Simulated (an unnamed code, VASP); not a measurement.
## B17N16 in VASP and in the unnamed code

```
B N
1.0
    10.04000    0.00000    0.00000
    -5.02000    8.69490    0.00000
     0.00000    0.00000   11.00000
B N
17 16
Direct
  0.99992 0.00278 0.08698
  0.99973 0.25260 0.08479
  0.99874 0.50181 0.08488
  0.99918 0.75235 0.08975
  0.25097 0.00427 0.09291
  0.24995 0.25259 0.08484
  0.24942 0.50176 0.08493
  0.24475 0.74912 0.09320
  0.50348 0.00992 0.12435
  0.49958 0.25293 0.09061
  0.50012 0.50181 0.08496
  0.50141 0.74911 0.09336
  0.75037 0.00429 0.09283
  0.75040 0.25292 0.09059
  0.74965 0.50226 0.08831
  0.75021 0.75236 0.08975
  0.43772 0.87793 0.24840
  0.16632 0.08594 0.08625
  0.16649 0.33590 0.08428
  0.16563 0.58497 0.08507
  0.16650 0.83579 0.09372
  0.41584 0.08807 0.09797
  0.41642 0.33623 0.08442
  0.41639 0.58496 0.08515
  0.41452 0.83203 0.10709
  0.66928 0.08806 0.09797
  0.66673 0.33639 0.09093
  0.66666 0.58612 0.08744
  0.66635 0.83581 0.09367
  0.91669 0.08595 0.08617
  0.91687 0.33622 0.08436
  0.91651 0.58611 0.08738
  0.91646 0.83588 0.08908
```

Alike in both runs: functional PBEsol; k mesh 1 × 1 × 1; occupations fermi-dirac, width 0.05 eV; collinear spin.

The unnamed code relaxed the structure, and its values are those at the end. VASP's run is a single point on that final structure, the one shown.

```csv
,VASP,unnamed code
version,VASP 6.6.1,unnamed code
potentials or method,"VASP PAW PBE potentials, release 64 (B, N), cutoff 520 eV","scalar-relativistic, plane waves, PAW"
valence electrons in the cell,131,131
```

|  | VASP | unnamed code | unnamed code less VASP |
| --- | --- | --- | --- |
| rms of the force components (eV/Å) | 0.007 | 0.007 | -0.0004 |
| net moment per atom (μB) | 0.03 | 0.03 | 0.000 |
| size of the moment on the site where the two differ most (μB) | 0.30 | 0.18 | -0.119 |

VASP's potentials were made for PBE, not for PBEsol. Site moments also hang on the region over which each program counts them.

Run times:

|  | VASP | unnamed code |
| --- | --- | --- |
| wall time | not given | 127 s |
| run on | 1 core | 2 threads |
| processor | AMD EPYC 9R45 (Zen 5) | Arm Neoverse V1 |
| launch command | `mpirun -np 1 vasp_gam > vasp.out` | `dft run input.yaml --threads 2 --pin off --max-ram 5120MiB --backend cpu --events-out ev --progress --plain --runs-dir out` |

Each time is that of a single run on a host shared with other jobs, which can slow it. The unnamed code's time covers its whole relaxation, of 14 steps. The unnamed code was a development build. These times show the scale of the cost.
